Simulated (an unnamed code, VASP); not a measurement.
WSe2: VASP beside the unnamed code

INCAR

```
SYSTEM = WSe2
ALGO     = Normal         ! electronic algorithm
EDIFF    = 1E-6           ! SCF threshold, eV
ENCUT    = 500            ! plane-wave cutoff, eV
GGA      = PS             ! functional
GGA_COMPAT= .False.      
ISIF     = 2              ! what is computed and relaxed
ISMEAR   = 0              ! smearing method
LASPH    = .True.         ! aspherical terms in the spheres
LCHARG   = .True.         ! write CHGCAR
LELF     = .True.         ! ELF
LREAL    = .False.        ! projectors in reciprocal space
LVHAR    = .True.       
LWAVE    = .False.        ! write WAVECAR
NBANDS   = 64             ! bands
NELM     = 120            ! most SCF steps
PREC     = Accurate       ! precision mode
SIGMA    = 0.05           ! smearing width, eV
```

KPOINTS

```
k-points
0
Gamma
  12 12 1
  0 0 0
```

Contents of POSCAR:

```
WSe2
1.0
    3.2711504118      0.0000000000      0.0000000000
   -1.6355752059      2.8328993562      0.0000000000
    0.0000000000      0.0000000000     26.4413344167
W Se
4 8
Direct
    0.3333333333      0.6666666667      0.1250000000
    0.3333333333      0.6666666667      0.6250000000
    0.6666666667      0.3333333333      0.3750000000
    0.6666666667      0.3333333333      0.8750000000
    0.3333333333      0.6666666667      0.3116930813
    0.3333333333      0.6666666667      0.8116930813
    0.6666666667      0.3333333333      0.0616930813
    0.6666666667      0.3333333333      0.5616930813
    0.3333333333      0.6666666667      0.4383069187
    0.3333333333      0.6666666667      0.9383069187
    0.6666666667      0.3333333333      0.1883069187
    0.6666666667      0.3333333333      0.6883069187
```

Input for the unnamed code:

```yaml
crystal:
  lattice:
    - [3.2711504118, 0.0, 0.0]
    - [-1.6355752059, 2.8328993562, 0.0]
    - [0.0, 0.0, 26.4413344167]
  atoms:
    - { symbol: W, position: [0.3333333333, 0.6666666667, 0.125] }
    - { symbol: W, position: [0.3333333333, 0.6666666667, 0.625] }
    - { symbol: W, position: [0.6666666667, 0.3333333333, 0.375] }
    - { symbol: W, position: [0.6666666667, 0.3333333333, 0.875] }
    - { symbol: Se, position: [0.3333333333, 0.6666666667, 0.3116930813] }
    - { symbol: Se, position: [0.3333333333, 0.6666666667, 0.8116930813] }
    - { symbol: Se, position: [0.6666666667, 0.3333333333, 0.0616930813] }
    - { symbol: Se, position: [0.6666666667, 0.3333333333, 0.5616930813] }
    - { symbol: Se, position: [0.3333333333, 0.6666666667, 0.4383069187] }
    - { symbol: Se, position: [0.3333333333, 0.6666666667, 0.9383069187] }
    - { symbol: Se, position: [0.6666666667, 0.3333333333, 0.1883069187] }
    - { symbol: Se, position: [0.6666666667, 0.3333333333, 0.6883069187] }
basis:
  ecutwfc: 420
kpoints:
  mp_grid: { grid: [12, 12, 1] }
hamiltonian:
  xc: pbesol
scf:
  occupations: { method: gaussian, width: 0.05 }
output:
  forces: true
  stress: true
  eigenvalues: true
  write_density: true
  write_potential: true
  elf: true
  volumetric_format: npy
```

Alike in both runs: task single point; functional PBEsol; k mesh 12 × 12 × 1; occupations gaussian, width 0.05 eV; no spin polarisation.

|  | VASP | unnamed code |
| --- | --- | --- |
| version | VASP 6.6.1 | unnamed code |
| potentials or method | VASP PAW PBE potentials, release 64 (W_sv, Se) | scalar-relativistic, plane waves, PAW |
| plane-wave cutoff (eV) | 500 | 420 |
| valence electrons in the cell | 104 | 184 |

```tsv
	VASP	unnamed code	unnamed code less VASP
gap on the k mesh at the Fermi level (eV)	1.04	1.04	+0.005
least direct gap on the mesh (eV)	1.59	1.60	+0.003
pressure (GPa)	0.4	0.0	-0.40
traceless stress, the component that is largest in VASP (GPa)	0.12	0.02	-0.092
rms of the force components (eV/Å)	0.031	0.002	-0.0287
```

VASP's potentials were made for PBE, not for PBEsol. Atom by atom the forces differ by 0.029 eV/Å (rms over components). VASP's potentials hold 104 valence electrons a cell and the unnamed code's 184, so a difference there can come from the potentials and not from the codes.

Neither program's run includes spin-orbit coupling.

Run times:

- unnamed code: 18 s of wall time on 2 threads of an Arm Neoverse V2, started by `dft run input.yaml --threads 2 --pin off --max-ram 5120MiB --backend cpu --events-out ev --progress --plain --runs-dir out`.

Each time is that of a single run on a shared host, so it is rough. A time includes anything else that the run computed. The unnamed code was a development build. These times show the scale of the cost.
